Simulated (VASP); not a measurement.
Write the native input for VASP 6.6.1 that does the following.

* Task: single point
* Functional: PBE
* Dispersion: D3(BJ)
* Potentials or basis: VASP PAW PBE potentials, release 64 (S, H)
* Cutoff: 400 eV
* k mesh: 3 × 3 × 1
* Occupations: gaussian, width 0.05 eV
* Spin: no spin polarisation
* Dipole correction: yes
* Further INCAR settings: ALGO = Normal; EDIFF = 1e-06; NBANDS = 11; NELMDL = -8

The structure of SH2 lies in POSCAR:

```
H2S
1.0
    6.3058975141      0.0000000000      0.0000000000
   -3.1529487571      5.4610674409      0.0000000000
    0.0000000000      0.0000000000     23.1536324035
S H
1 2
Direct
    0.4149654570      0.9940354746      0.6196509685
    0.6216905699      1.1261507688      0.6509578282
    0.5229054085      0.8959529535      0.5871521107
```

The input as run:

INCAR

```
SYSTEM = H2S
PREC     = Accurate       ! precision mode
ENCUT    = 400            ! plane-wave cutoff, eV
EDIFF    = 1E-6           ! SCF threshold, eV
ISMEAR   = 0              ! smearing method
SIGMA    = 0.05           ! smearing width, eV
LREAL    = .False.        ! projectors in reciprocal space
LASPH    = .True.         ! aspherical terms in the spheres
NELM     = 120            ! most SCF steps
ALGO     = Normal         ! electronic algorithm
ISIF     = 2              ! what is computed and relaxed
LWAVE    = .False.        ! write WAVECAR
LCHARG   = .False.        ! write CHGCAR
LDIPOL   = .True.       
IDIPOL   = 3            
DIPOL    = 0.5 0.5 0.619
GGA      = PE             ! functional
IVDW     = 12             ! dispersion correction
NBANDS   = 11             ! bands
GGA_COMPAT= .False.      
NELMDL   = -8
```

KPOINTS

```
Automatic mesh
0
Gamma
  3 3 1
  0 0 0
```

Potentials or basis: VASP PAW PBE potentials, release 64 (S, H).

The run is started by

```bash
$ cat potpaw_PBE.64/S/POTCAR potpaw_PBE.64/H/POTCAR > POTCAR
$ mpirun -np 1 vasp_std > vasp.out
```

Results of the run:

```yaml
Largest_force: 0.137 eV/Å
Gap_between_the_frontier_levels: 4.72 eV
Dispersion_energy_per_atom: -0.010 eV
```

Wall time 73 s on 1 thread of Intel Xeon 8481C, with other jobs on the host, peak memory 0.6 GiB.
